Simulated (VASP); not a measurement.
The system is Ge.

```
Ge
1.0
     3.99000    0.00000    0.00000
    -1.99500    3.45544    0.00000
     0.00000    0.00000    6.58000
Ge
4
Direct
  0.33333 0.66667 0.06250
  0.66667 0.33333 0.56250
  0.66667 0.33333 0.93750
  0.33333 0.66667 0.43750
```

This isn't the form of Ge at room conditions, which is diamond.

```yaml
Program: VASP 6.6.1
Task: relaxation of cell and atoms
Functional: LDA
Potentials_or_basis: VASP PAW LDA potentials, release 64 (Ge_d)
Cutoff: 600 eV
k_mesh: 10 × 10 × 6
Occupations: gaussian, width 0.01 eV
Spin: no spin polarisation
```

At the start: pressure -1.3 GPa; volume 22.68 Å³/atom.

How do energy, volume and symmetry change on relaxing?

Over 27 steps the energy falls by 2.2 meV/atom and the volume is 22.21 Å³/atom (-2.1 %); space group P6_3/mmc (No. 194, to 0.1 Å) before and after.

Step by step:
```tsv
step	energy change (eV)	largest force (eV/Å)	pressure (GPa)	volume (Å³)
1	0.0000	0.0442	-1.31	90.72
2	-0.0079	0.0106	0.31	88.31
3	-0.0086	0.0019	0.04	88.76
4	-0.0086	0.0037	-0.03	88.83
5	-0.0086	0.0108	-0.05	88.81
6	-0.0086	0.0102	0.03	88.81
7	-0.0086	0.0121	0.03	88.81
8	-0.0086	0.0095	-0.08	88.86
9	-0.0086	0.0037	0.02	88.83
10	-0.0086	0.0002	-0.04	88.83
11	-0.0086	0.0034	0.00	88.83
12	-0.0087	0.0021	-0.05	88.84
13	-0.0087	0.0008	0.10	88.84
14	-0.0087	0.0021	-0.08	88.84
15	-0.0087	0.0000	-0.03	88.84
16	-0.0087	0.0000	-0.01	88.84
17	-0.0087	0.0024	-0.03	88.84
18	-0.0087	0.0013	0.09	88.83
19	-0.0087	0.0003	-0.04	88.84
20	-0.0087	0.0019	-0.04	88.83
21	-0.0087	0.0013	0.00	88.83
22	-0.0087	0.0014	0.01	88.83
23	-0.0087	0.0013	0.01	88.83
24	-0.0087	0.0007	-0.07	88.83
25	-0.0087	0.0005	-0.03	88.83
26	-0.0087	0.0019	0.03	88.83
27	-0.0087	0.0001	0.00	88.83
```

Final structure:
```yaml
crystal:
  lattice:
    - [3.96184, 0.00000, 0.00000]
    - [-1.98092, 3.43105, 0.00000]
    - [0.00000, 0.00000, 6.53494]
  atoms:
    - { symbol: Ge, position: [0.33333, 0.66667, 0.06285] }
    - { symbol: Ge, position: [0.66667, 0.33333, 0.56285] }
    - { symbol: Ge, position: [0.66667, 0.33333, 0.93715] }
    - { symbol: Ge, position: [0.33333, 0.66667, 0.43715] }
```

Timing: the LDA cell relaxation behind this (4 atoms in its input) needed 12 min (wall time) on one MPI rank of AMD EPYC 9R45 (Zen 5). Command: `mpirun -np 1 vasp_std > vasp.out`. The host was shared, so the time is rough.
